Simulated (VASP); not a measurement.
# TePb (Fm-3m) in VASP: further runs

The runs below take TePb through elastic constants, with PBEsol.

Everything below comes from runs of VASP 6.6.1. Logs are shortened: lines on timing, memory, paths and dates and some standing lists are left out, and cuts for length are marked.

## Step 1: The cell of the first run

The structure is cubic, space group Fm-3m (No. 225). Conventional cell: a = 6.193 Å, b = 6.193 Å, c = 6.193 Å, α = 90.00°, β = 90.00°, γ = 90.00°. Within 4.1 Å of Te (site symmetry m-3m) lie 6 Pb at 3.10 Å. Within 4.1 Å of Pb (site symmetry m-3m) lie 6 Te at 3.10 Å.

## Step 2: Elastic constants, PBEsol

INCAR

```
ALGO = Normal
EDIFF = 1E-8
ENCUT = 600
GGA = PS
IBRION = 6
ISIF = 3
ISMEAR = 0
LASPH = True
LCHARG = False
LREAL = False
LWAVE = False
NBANDS = 17
NELM = 100
NFREE = 2
NSW = 1
POTIM = 0.015
PREC = Accurate
SIGMA = 0.01
```

KPOINTS

```
k-points
0
Gamma
  8 8 8
```

POSCAR

```
TePb
1.0
    0.0000000000      3.0967088584      3.0967088584
    3.0967088584      0.0000000000      3.0967088584
    3.0967088584      3.0967088584      0.0000000000
Te Pb
1 1
Direct
    0.5000000000      0.5000000000      0.5000000000
    0.0000000000      0.0000000000      0.0000000000
```

Potentials or basis: VASP PAW PBE potentials, release 64 (Te, Pb_d).

Command:

```console
$ cat potpaw_PBE.64/Te/POTCAR potpaw_PBE.64/Pb_d/POTCAR > POTCAR
$ mpirun -np 1 vasp_std > vasp.out
```

OUTCAR:

```text
EDIFF = 1E-8
   ENCUT = 600
   GGA = PS
   IBRION = 6
   ISIF = 3
   ISMEAR = 0
   LASPH = True
   LREAL = False
   NELM = 100
   NFREE = 2
   NSW = 1
   POTIM = 0.015
   PREC = Accurate

 ion  position               nearest neighbor table
   1  0.500  0.500  0.500-   2 3.10   2 3.10   2 3.10   2 3.10   2 3.10   2 3.10
   2  0.000  0.000  0.000-   1 3.10   1 3.10   1 3.10   1 3.10   1 3.10   1 3.10

  LATTYP: Found a face centered cubic cell.
 ALAT       =     6.1934177168

  Lattice vectors:

 A1 = (   0.0000000000,   3.0967088584,   3.0967088584)
 A2 = (   3.0967088584,   0.0000000000,   3.0967088584)
 A3 = (   3.0967088584,   3.0967088584,   0.0000000000)

Analysis of symmetry for initial positions (statically):
=====================================================================
 Subroutine PRICEL returns:
 Original cell was already a primitive cell.

 Routine SETGRP: Setting up the symmetry group for a
 face centered cubic supercell.

 Subroutine GETGRP returns: Found 48 space group operations
 (whereof 48 operations were pure point group operations)
 out of a pool of 48 trial point group operations.

The static configuration has the point symmetry O_h .

Analysis of symmetry for dynamics (positions and initial velocities):
=====================================================================
 Subroutine PRICEL returns:
 Original cell was already a primitive cell.

 Routine SETGRP: Setting up the symmetry group for a
 face centered cubic supercell.

 Subroutine GETGRP returns: Found 48 space group operations
 (whereof 48 operations were pure point group operations)
 out of a pool of 48 trial point group operations.

The dynamic configuration has the point symmetry O_h .

 Subroutine INISYM returns: Found 48 space group operations
 (whereof 48 operations are pure point group operations),
 and found     1 'primitive' translations

----------------------------------------------------------------------------------------

                                     Primitive cell

  volume of cell :      59.3924

  direct lattice vectors                    reciprocal lattice vectors
     0.000000000  3.096708858  3.096708858    -0.161461740  0.161461740  0.161461740
     3.096708858  0.000000000  3.096708858     0.161461740 -0.161461740  0.161461740
     3.096708858  3.096708858  0.000000000     0.161461740  0.161461740 -0.161461740

  length of vectors
     4.379407666  4.379407666  4.379407666     0.279659937  0.279659937  0.279659937

  position of ions in fractional coordinates (direct lattice)
     0.500000000  0.500000000  0.500000000
     0.000000000  0.000000000  0.000000000

  ion indices of the primitive-cell ions
   primitive index   ion index
                 1           1
                 2           2

----------------------------------------------------------------------------------------

 KPOINTS: k-points

Automatic generation of k-mesh.
 Grid dimensions read from file:
 generate k-points for:    8    8    8

 Generating k-lattice:

  Cartesian coordinates                     Fractional coordinates (reciprocal lattice)
    -0.020182717  0.020182717  0.020182717     0.125000000  0.000000000  0.000000000
     0.020182717 -0.020182717  0.020182717     0.000000000  0.125000000  0.000000000
[... 93 lines left out ...]
  volume of cell :       59.39
 maximum number of plane-waves:      2012
   NGX = 17   NGY = 17   NGZ = 17

--------------------------------------- Ionic step        1  -------------------------------------------

 number of electron      20.0000002 magnetization

 Free energy of the ion-electron system (eV)
  ---------------------------------------------------
  ext. energy  EPLUGINS =         0.00000000
  ---------------------------------------------------
  free energy    TOTEN  =        -8.11208748 eV

  energy without entropy =       -8.11208748  energy(sigma->0) =       -8.11208748

------------------------ aborting loop because EDIFF is reached ----------------------------------------

  FORCE on cell =-STRESS in cart. coord.  units (eV):
  Direction    XX          YY          ZZ          XY          YZ          ZX
  --------------------------------------------------------------------------------------
  -------------------------------------------------------------------------------------
  Total        2.5931747      2.5931747      2.5931747     -0.0000000      0.0000000     -0.0000000
  in kB       69.9537864     69.9537864     69.9537864     -0.0000000      0.0000000     -0.0000000
  external PRESSURE =      69.9537864 kB  Pullay stress =       0.0000000 kB
[... 89 lines left out ...]
  FREE ENERGIE OF THE ION-ELECTRON SYSTEM (eV)
  ---------------------------------------------------
  free  energy   TOTEN  =        -8.0640048077 eV

  energy  without entropy=       -8.0640048077  energy(sigma->0) =       -8.06400481

 E-fermi :   7.1170     XC(G=0):  -9.9815

 val. band max:        7.0548994827   @ k =   0.5000   0.0000   0.0000
 cond. band min:       7.4270953791   @ k =   0.5000   0.0000   0.0000
 fundamental gap:      0.3721958964
 Fermi energy:         7.1170117287

 k-point     1 :       0.0000    0.0000    0.0000
  band No.  band energies     occupation
      1      -9.8663      2.00000
      2      -9.8632      2.00000
      3      -9.8437      2.00000
      4      -9.8437      2.00000
      5      -9.8427      2.00000
      6      -6.0439      2.00000
[... 459 lines left out ...]
      6      -4.0163      2.00000
[... 9 lines left out ...]
     16      16.7743      0.00000
     17      17.1310      0.00000

 [... further k-points ...]

[... ionic steps 4 to 14 ...]

--------------------------------------- Ionic step       15  -------------------------------------------

 number of electron      20.0000002 magnetization

------------------------ aborting loop because EDIFF is reached ----------------------------------------
[... 67 lines left out ...]
--------------------------------------- Ionic step       17  -------------------------------------------

 number of electron      20.0000001 magnetization

 Free energy of the ion-electron system (eV)
  ---------------------------------------------------
  ext. energy  EPLUGINS =         0.00000000
  ---------------------------------------------------
  free energy    TOTEN  =        -8.11187972 eV

  energy without entropy =       -8.11187972  energy(sigma->0) =       -8.11187972

 E-fermi :   7.3514     XC(G=0): -10.0509

 val. band max:        7.2733865115   @ k =   0.5000   0.0000   0.0000
 cond. band min:       7.6218876509   @ k =   0.5000   0.0000   0.0000
 fundamental gap:      0.3485011394
 Fermi energy:         7.3514490429

 k-point     1 :       0.0000    0.0000    0.0000
  band No.  band energies     occupation
      1      -9.6855      2.00000
      2      -9.6854      2.00000
      3      -9.6627      2.00000
      4      -9.6627      2.00000
      5      -9.6627      2.00000
      6      -5.9705      2.00000
[... 500 lines left out ...]
  FREE ENERGIE OF THE ION-ELECTRON SYSTEM (eV)
  ---------------------------------------------------
  free  energy   TOTEN  =        -8.1118797234 eV

  energy  without entropy=       -8.1118797234  energy(sigma->0) =       -8.11187972

 INTERNAL STRAIN TENSORS FROM STRAINED CELLS
 ============================================

 INTERNAL STRAIN TENSOR FOR ION    1 for displacements in x,y,z  (eV/Angst):
          X           Y           Z          XY          YZ          ZX
  --------------------------------------------------------------------------------
  x    -0.00000    -0.00000    -0.00000     0.00000     0.00000     0.00000
  y     0.00000     0.00000     0.00000     0.00000    -0.00000     0.00000
  z    -0.00000     0.00000    -0.00000     0.00000     0.00000     0.00000

 INTERNAL STRAIN TENSORS FROM DISPLACED ATOMS
 ============================================

 INTERNAL STRAIN TENSOR FOR ION    1 for displacements in x,y,z  (eV/Angst):
          X           Y           Z          XY          YZ          ZX
  --------------------------------------------------------------------------------
  x     0.00000     0.00000     0.00000     0.00000     0.00000     0.00000
  y     0.00000     0.00000     0.00000     0.00000     0.00000     0.00000
  z     0.00000     0.00000     0.00000     0.00000     0.00000     0.00000

 INTERNAL STRAIN TENSOR FOR ION    2 for displacements in x,y,z  (eV/Angst):
          X           Y           Z          XY          YZ          ZX
  --------------------------------------------------------------------------------
  x     0.00000     0.00000     0.00000     0.00000     0.00000     0.00000
  y     0.00000     0.00000     0.00000     0.00000     0.00000     0.00000
  z     0.00000     0.00000     0.00000     0.00000     0.00000     0.00000

 Eigenvectors and eigenvalues of the dynamical matrix
 ----------------------------------------------------

   1 f  =    2.391291 THz    15.024924 2PiTHz   79.764877 cm-1     9.889580 meV
             X         Y         Z           dx          dy          dz
      3.096709  3.096709  3.096709     0.000000   -0.786020   -0.000000
      0.000000  0.000000  0.000000    -0.000000    0.618201    0.000000
[... 21 lines left out ...]
   6 f/i=    0.002583 THz     0.016229 2PiTHz    0.086155 cm-1     0.010682 meV
             X         Y         Z           dx          dy          dz
      3.096709  3.096709  3.096709    -0.500825   -0.351376   -0.088777
      0.000000  0.000000  0.000000    -0.636781   -0.446762   -0.112876

--------------------------------------------------------------------------------------------------------

 ELASTIC MODULI CONTR FROM IONIC RELAXATION (kBar)
 Direction    XX          YY          ZZ          XY          YZ          ZX
 --------------------------------------------------------------------------------
 XX           0.0000      0.0000      0.0000      0.0000      0.0000      0.0000
 YY           0.0000      0.0000      0.0000      0.0000      0.0000      0.0000
 ZZ           0.0000      0.0000      0.0000      0.0000      0.0000      0.0000
 XY           0.0000      0.0000      0.0000      0.0000      0.0000      0.0000
 YZ           0.0000      0.0000      0.0000      0.0000      0.0000      0.0000
 ZX           0.0000      0.0000      0.0000      0.0000      0.0000      0.0000
 --------------------------------------------------------------------------------

 TOTAL ELASTIC MODULI (kBar)
 Direction    XX          YY          ZZ          XY          YZ          ZX
 --------------------------------------------------------------------------------
 XX        2019.0454     13.3370     13.3370     -0.0000     -0.0000      0.0000
 YY          13.3370   2019.0454     13.3370      0.0000     -0.0000     -0.0000
 ZZ          13.3370     13.3370   2019.0454     -0.0000     -0.0000      0.0000
 XY          -0.0000      0.0000     -0.0000    141.6425      0.0000      0.0000
 YZ          -0.0000     -0.0000     -0.0000      0.0000    141.6425      0.0000
 ZX           0.0000     -0.0000      0.0000      0.0000      0.0000    141.6425
 --------------------------------------------------------------------------------
```

Wall time 8.3 min (1 thread of Intel Xeon 6975P-C (Granite Rapids), shared host); peak memory 0.42 GiB.

Results:

| Quantity | Value |
| --- | --- |
| Elastic constants C11, C12, C44 | 209, 8, 14 GPa |
| Voigt bulk modulus | 75 GPa |
| Highest phonon frequency at Γ, LO-TO splitting left out | 80 cm⁻¹ |

Phonon frequencies in cm⁻¹ (negative: imaginary):
```tsv
q point	frequencies
(0.000, 0.000, 0.000)	0 0 0 80 80 80
```

Elastic tensor in Voigt notation (GPa, in the Cartesian axes of the cell as first typed):
```
209   8   8   0   0   0
  8 209   8   0   0   0
  8   8 209   0   0   0
  0   0   0  14   0   0
  0   0   0   0  14   0
  0   0   0   0   0  14
```

Clamped-ion elastic tensor (GPa):
```
209   8   8   0   0   0
  8 209   8   0   0   0
  8   8 209   0   0   0
  0   0   0  14   0   0
  0   0   0   0  14   0
  0   0   0   0   0  14
```

Note on the elastic constants: the cell is under a pressure of 7.0 GPa, the mean of the first three numbers on OUTCAR's first "in kB" line. By convention, VASP's IBRION = 6 tables give the curvature of the energy in logarithmic strain, while the moduli and stability follow from the slopes of stress against strain. In a stressed cell the two differ by the pressure in the nine constants of the upper-left block (C11, C12, …, C33). So 7.0 GPa was added to those nine, and the others, such as C44, are unchanged. That makes C11 209 GPa in place of 202, and the Voigt bulk modulus 75 GPa in place of 68. The table in the OUTCAR excerpt is as VASP printed it.

Caveat: the cell is under stress, which shifts elastic constants; the PAW data sets were made with another functional, which shifts forces and pressure a little; spin-orbit coupling is left out, which moves the levels of the heavy elements.

(Part 1 of 2 ends here.)
